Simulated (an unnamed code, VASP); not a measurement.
## Two plane-wave programs on Os

```
Os
1.0
     2.78772    0.00000    0.00000
    -1.39386    2.41424    0.00000
     0.00000    0.00000    4.40442
Os
2
Direct
  0.66667 0.33333 0.75000
  0.33333 0.66667 0.25000
```

Alike in both runs: task single point; functional r2SCAN; k mesh 11 × 11 × 6; occupations fermi-dirac, width 0.05 eV; no spin polarisation.

|  | VASP | unnamed code |
| --- | --- | --- |
| version | VASP 6.6.1 | unnamed code |
| potentials or method | VASP PAW PBE potentials, release 64 (Os) | unnamed-code PAW |
| plane-wave cutoff (eV) | 520 | 500 |
| valence electrons in the cell | 16 | 32 |

The unnamed code gave:

| Item | Value |
| --- | --- |
| gap on the k mesh at the Fermi level (eV) | none |
| pressure (GPa) | -20.9 |
| traceless stress, the component that is largest in VASP (GPa) | -1.39 |

Task: Estimate VASP's values.

Result: gap on the k mesh at the Fermi level (eV): none; pressure (GPa): -20.4; traceless stress, the component that is largest in VASP (GPa): -1.41.

VASP's potentials were made for PBE, not for r2SCAN. A gap of «none» marks a metal or a gap that the smearing closes. VASP's potentials hold 16 valence electrons a cell and the unnamed code's 32, so a difference there can come from the potentials and not from the codes.

Neither program's run includes spin-orbit coupling.

How long it took:

|  | VASP | unnamed code |
| --- | --- | --- |
| wall time | not given | 2.1 s |
| run on | 1 core | 2 threads |
| processor | Intel Xeon Platinum 8488C (Sapphire Rapids) | AMD EPYC 7B13 (Zen 3) |
| launch command | `mpirun -np 1 vasp_std > vasp.out` | `dft run input.yaml --threads 2 --pin off --max-ram 5120MiB --backend cpu --events-out ev --progress --plain --runs-dir out` |

Each run was timed once on a host shared with other jobs, which can slow it. A run may also have computed things that aren't shown. The unnamed code was a development build. These times show the scale of the cost.
